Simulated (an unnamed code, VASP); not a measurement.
**Two plane-wave programs on SnO**

File POSCAR:

```
SnO
1.0
    3.8080256424      0.0000000000      0.0000000000
    0.0000000000      3.8080256424      0.0000000000
    0.0000000000      0.0000000000     27.1622980046
Sn O
6 6
Direct
    0.5000000000      0.0000000000      0.2761180221
    0.0000000000      0.5000000000      0.3605746262
    0.5000000000      0.0000000000      0.4577716979
    0.0000000000      0.5000000000      0.5422283021
    0.5000000000      0.0000000000      0.6394253738
    0.0000000000      0.5000000000      0.7238819779
    0.0000000000      0.0000000000      0.3183463241
    0.5000000000      0.5000000000      0.3183463241
    0.0000000000      0.0000000000      0.5000000000
    0.5000000000      0.5000000000      0.5000000000
    0.0000000000      0.0000000000      0.6816536759
    0.5000000000      0.5000000000      0.6816536759
```

INCAR.step1

```
SYSTEM = SnO
ALGO     = Normal         ! electronic algorithm
DIPOL    = 0.5 0.5 0.500
EDIFF    = 1E-4           ! SCF threshold, eV
ENCUT    = 520            ! plane-wave cutoff, eV
GGA      = PE             ! functional
IDIPOL   = 3            
ISMEAR   = 0              ! smearing method
LASPH    = .TRUE.         ! aspherical terms in the spheres
LCHARG   = .FALSE.        ! write CHGCAR
LDIPOL   = .TRUE.       
LREAL    = .FALSE.        ! projectors in reciprocal space
LWAVE    = .TRUE.         ! write WAVECAR
NBANDS   = 72             ! bands
NELM     = 100            ! most SCF steps
PREC     = Accurate       ! precision mode
SIGMA    = 0.05           ! smearing width, eV
```

Contents of INCAR.step2:

```
SYSTEM = SnO
ALGO     = Normal         ! electronic algorithm
DIPOL    = 0.5 0.5 0.500
EDIFF    = 1E-7           ! SCF threshold, eV
ENCUT    = 520            ! plane-wave cutoff, eV
IDIPOL   = 3            
ISIF     = 2              ! what is computed and relaxed
ISMEAR   = 0              ! smearing method
ISTART   = 1            
LASPH    = .TRUE.         ! aspherical terms in the spheres
LCHARG   = .TRUE.         ! write CHGCAR
LDIPOL   = .TRUE.       
LELF     = .TRUE.         ! ELF
LMIXTAU  = .TRUE.       
LREAL    = .FALSE.        ! projectors in reciprocal space
LVACPOTAV= .TRUE.       
LVHAR    = .TRUE.       
LWAVE    = .FALSE.        ! write WAVECAR
METAGGA  = R2SCAN         ! meta-GGA
NBANDS   = 72             ! bands
NELM     = 100            ! most SCF steps
PREC     = Accurate       ! precision mode
SIGMA    = 0.05           ! smearing width, eV
```

The input KPOINTS:

```
k-points
0
G
  9 9 1
  0 0 0
```

Input for the unnamed code:

```yaml
crystal:
  lattice:
    - [3.8080256424, 0.0, 0.0]
    - [0.0, 3.8080256424, 0.0]
    - [0.0, 0.0, 27.1622980046]
  atoms:
    - { symbol: Sn, position: [0.5, 0.0, 0.2761180221] }
    - { symbol: O, position: [0.0, 0.0, 0.3183463241] }
    - { symbol: O, position: [0.5, 0.5, 0.3183463241] }
    - { symbol: Sn, position: [0.0, 0.5, 0.3605746262] }
    - { symbol: Sn, position: [0.5, 0.0, 0.4577716979] }
    - { symbol: O, position: [0.0, 0.0, 0.5] }
    - { symbol: O, position: [0.5, 0.5, 0.5] }
    - { symbol: Sn, position: [0.0, 0.5, 0.5422283021] }
    - { symbol: Sn, position: [0.5, 0.0, 0.6394253738] }
    - { symbol: O, position: [0.0, 0.0, 0.6816536759] }
    - { symbol: O, position: [0.5, 0.5, 0.6816536759] }
    - { symbol: Sn, position: [0.0, 0.5, 0.7238819779] }
basis:
  ecutwfc: 500
kpoints:
  mp_grid: { grid: [9, 9, 1] }
hamiltonian:
  xc: r2scan
scf:
  occupations: { method: gaussian, width: 0.05 }
output:
  forces: true
  stress: true
  eigenvalues: true
  write_density: true
  write_potential: true
  elf: true
  volumetric_format: npy
efield:
  axis: 3
  dipole_correction: true
  ramp_width: 0.04
```

Alike in both runs: task single point; functional r2SCAN; k mesh 9 × 9 × 1; occupations gaussian, width 0.05 eV; no spin polarisation.

|  | VASP | unnamed code |
| --- | --- | --- |
| version | VASP 6.6.1 | unnamed code |
| potentials or method | VASP PAW PBE potentials, release 64 (Sn_d, O) | scalar-relativistic, plane waves, PAW |
| plane-wave cutoff (eV) | 520 | 500 |
| valence electrons in the cell | 120 | 120 |

VASP gave:

| Property | Result |
| --- | --- |
| gap on the k mesh at the Fermi level (eV) | 1.06 |
| least direct gap on the mesh (eV) | 2.23 |
| rms of the force components (eV/Å) | 0.101 |

Question: What did the unnamed code give for the same quantities?

Answer: gap on the k mesh at the Fermi level (eV): 1.06; least direct gap on the mesh (eV): 2.29; rms of the force components (eV/Å): 0.046.

VASP's potentials were made for PBE, not for r2SCAN. The unnamed code's warnings: xc potential rough in thin density.

Cost of the runs:

- unnamed code: 46 s of wall time on 2 threads of an Intel Xeon Platinum 8488C (Sapphire Rapids), started by `dft run input.yaml --threads 2 --pin off --max-ram 5120MiB --backend cpu --events-out ev --progress --plain --runs-dir out`.

Each time is that of a single run on a host shared with other jobs, which can slow it. A time includes anything else that the run computed. The unnamed code was a development build.
